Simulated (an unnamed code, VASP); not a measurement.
## Two plane-wave programs on SbAs2

```
Sb As
1.0
     4.38851    0.00000    0.00000
     0.00000    4.38851    0.00000
     0.00000    0.00000   17.00000
Sb As
1 2
Direct
  0.00000 0.00000 0.50000
  0.00000 0.50000 0.42564
  0.50000 0.00000 0.57436
```

Change from the starting cell: species swapped into a sheet of the CuS2 type.

Alike in both runs: task single point; functional PBE; k mesh 4 × 4 × 1; occupations gaussian, width 0.1 eV; no spin polarisation.

|  | VASP | unnamed code |
| --- | --- | --- |
| version | VASP 6.6.1 | unnamed code |
| potentials or method | VASP PAW PBE potentials, release 64 (Sb, As) | scalar-relativistic, plane waves, PAW |
| plane-wave cutoff (eV) | 520 | 420 |
| valence electrons in the cell | 15 | 45 |

|  | VASP | unnamed code | unnamed code less VASP |
| --- | --- | --- | --- |
| gap on the k mesh at the Fermi level (eV) | none | none | - |
| rms of the force components (eV/Å) | 0.704 | 0.687 | -0.0178 |

Atom by atom the forces differ by 0.018 eV/Å (rms over components). A gap of «none» marks a metal or a gap that the smearing closes. The functional is the same, so the differences come from potentials, cutoffs and numerics. VASP's potentials hold 15 valence electrons a cell and the unnamed code's 45, so a difference there can come from the potentials and not from the codes. The unnamed code's warnings: slab cell height set.

Neither program's run includes spin-orbit coupling.

How long it took:

|  | VASP | unnamed code |
| --- | --- | --- |
| wall time | not given | 8.3 s |
| run on | 1 core | 1 thread |
| processor | Intel Xeon 6975P-C (Granite Rapids) | Arm Neoverse V2 |
| launch command | `mpirun -np 1 vasp_std > vasp.out` | `dft run input.yaml --threads 1 --pin off --max-ram 2048MiB --backend cpu --events-out ev --progress --plain --runs-dir out` |

Each time is that of a single run on a host shared with other jobs, which can slow it. A time includes anything else that the run computed. The unnamed code was a development build. These times show the scale of the cost.
